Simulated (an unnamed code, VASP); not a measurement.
Two plane-wave programs on TiOsC4N4

```xyz
10
Lattice="5.8169 0.0000 0.0000 0.0000 5.8169 0.0000 0.0000 0.0000 5.8169" Properties=species:S:1:pos:R:3 pbc="T T T"
Ti    2.9085    2.9085    2.9085
Os    0.0000    0.0000    0.0000
C     1.1021    1.1021    1.1021
C     1.1021    4.7148    4.7148
C     4.7148    1.1021    4.7148
C     4.7148    4.7148    1.1021
N     1.7980    1.7980    1.7980
N     1.7980    4.0189    4.0189
N     4.0189    1.7980    4.0189
N     4.0189    4.0189    1.7980
```

Alike in both runs: functional PBE; k mesh 6 × 6 × 6; occupations gaussian, width 0.1 eV; no spin polarisation.

The unnamed code relaxed the structure, and its values are those at the end. VASP's run is a single point on that final structure, the one shown.

|  | VASP | unnamed code |
| --- | --- | --- |
| version | VASP 6.6.1 | unnamed code |
| potentials or method | VASP PAW PBE potentials, release 64 (Ti_sv, Os, C, N) | scalar-relativistic, plane waves, PAW |
| plane-wave cutoff (eV) | 520 | 420 |
| valence electrons in the cell | 56 | 64 |

|  | VASP | unnamed code | unnamed code less VASP |
| --- | --- | --- | --- |
| gap on the k mesh at the Fermi level (eV) | none | none | - |
| pressure (GPa) | 0.5 | 0.0 | -0.50 |
| rms of the force components (eV/Å) | 0.078 | 0.008 | -0.0702 |

A gap of «none» marks a metal or a gap that the smearing closes. VASP's potentials hold 56 valence electrons a cell and the unnamed code's 64, so a difference there can come from the potentials and not from the codes.

Spin-orbit coupling is off throughout. Noted on VASP's run: the standard files for N, O and F lose accuracy on very short bonds.

Time and hardware:

- unnamed code: 25 s of wall time on 1 thread of an Intel Xeon 6975P-C (Granite Rapids), started by `dft run input.yaml --threads 1 --pin off --max-ram 2560MiB --backend cpu --events-out ev --progress --plain --runs-dir out`.

Each time is that of a single run on a shared host, so it is rough. The unnamed code's time covers its whole relaxation, of 3 steps. The unnamed code was a development build. These times show the scale of the cost.
